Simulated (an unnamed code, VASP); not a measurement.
One calculation of MoS, two programs

Contents of POSCAR:

```
MoS
1.0
    3.0055916534      0.0000000000      0.0000000000
    0.0000000000      3.0055916534      0.0000000000
    0.0000000000      0.0000000000      3.0055916534
Mo S
1 1
Direct
    0.0000000000      0.0000000000      0.0000000000
    0.5000000000      0.5000000000      0.5000000000
```

INCAR.step1

```
ALGO     = Normal         # electronic algorithm
EDIFF    = 1E-4           # SCF threshold, eV
ENCUT    = 520            # plane-wave cutoff, eV
GGA      = PE             # functional
ISMEAR   = 0              # smearing method
ISPIN    = 2              # spin polarisation
LASPH    = True           # aspherical terms in the spheres
LCHARG   = False          # write CHGCAR
LMAXMIX  = 4              # l up to which the mixer works
LREAL    = False          # projectors in reciprocal space
LWAVE    = True           # write WAVECAR
MAGMOM   = 3.5 0          # initial moments
NBANDS   = 21             # bands
NELM     = 150            # most SCF steps
PREC     = Accurate       # precision mode
SIGMA    = 0.1            # smearing width, eV
```

The input INCAR.step2:

```
ALGO     = Normal         # electronic algorithm
EDIFF    = 1E-7           # SCF threshold, eV
ENCUT    = 520            # plane-wave cutoff, eV
ISIF     = 2              # what is computed and relaxed
ISMEAR   = 0              # smearing method
ISPIN    = 2              # spin polarisation
ISTART   = 1            
LASPH    = True           # aspherical terms in the spheres
LCHARG   = False          # write CHGCAR
LMAXMIX  = 4              # l up to which the mixer works
LMIXTAU  = True         
LORBIT   = 11             # projections on sites
LREAL    = False          # projectors in reciprocal space
LWAVE    = False          # write WAVECAR
MAGMOM   = 3.5 0          # initial moments
METAGGA  = R2SCAN         # meta-GGA
NBANDS   = 21             # bands
NELM     = 150            # most SCF steps
PREC     = Accurate       # precision mode
SIGMA    = 0.1            # smearing width, eV
```

The input KPOINTS:

```
k-points
0
Gamma
  14 14 14
```

Input for the unnamed code:

```yaml
crystal:
  lattice:
    - [3.0055916534, 0.0, 0.0]
    - [0.0, 3.0055916534, 0.0]
    - [0.0, 0.0, 3.0055916534]
  atoms:
    - { symbol: Mo, position: [0.0, 0.0, 0.0], spin: 3.5 }
    - { symbol: S, position: [0.5, 0.5, 0.5] }
basis:
  ecutwfc: 500
kpoints:
  mp_grid: { grid: [14, 14, 14] }
hamiltonian:
  xc: r2scan
scf:
  occupations: { method: gaussian, width: 0.1 }
  lower_state_search: "off"
output:
  forces: true
  stress: true
  eigenvalues: true
  populations: true
magnetization:
  spin_polarized: true
```

Alike in both runs: task single point; functional r2SCAN; k mesh 14 × 14 × 14; occupations gaussian, width 0.1 eV; collinear spin.

```csv
,VASP,unnamed code
version,VASP 6.6.1,unnamed code
potentials or method,"VASP PAW PBE potentials, release 64 (Mo_sv, S)","scalar-relativistic, plane waves, PAW"
plane-wave cutoff (eV),520,500
valence electrons in the cell,20,20
```

|  | VASP | unnamed code | unnamed code less VASP |
| --- | --- | --- | --- |
| gap on the k mesh at the Fermi level (eV) | none | none | - |
| pressure (GPa) | -1.0 | -1.4 | -0.45 |
| net moment per atom (μB) | 0.00 | 0.00 | 0.000 |

VASP's potentials were made for PBE, not for r2SCAN. A gap of «none» marks a metal or a gap that the smearing closes. The functional is the same, so the differences come from potentials, cutoffs and numerics. The unnamed code's warnings: seeded moment not kept, stability check not made.

Time and hardware:

- unnamed code: 11 s of wall time on 1 thread of an AMD EPYC 9R45 (Zen 5), started by `dft run input.yaml --threads 1 --pin off --max-ram 2560MiB --backend cpu --events-out ev --progress --plain --runs-dir out`.

Each time is that of a single run on a host shared with other jobs, which can slow it. A run may also have computed things that aren't shown. The unnamed code was a development build.
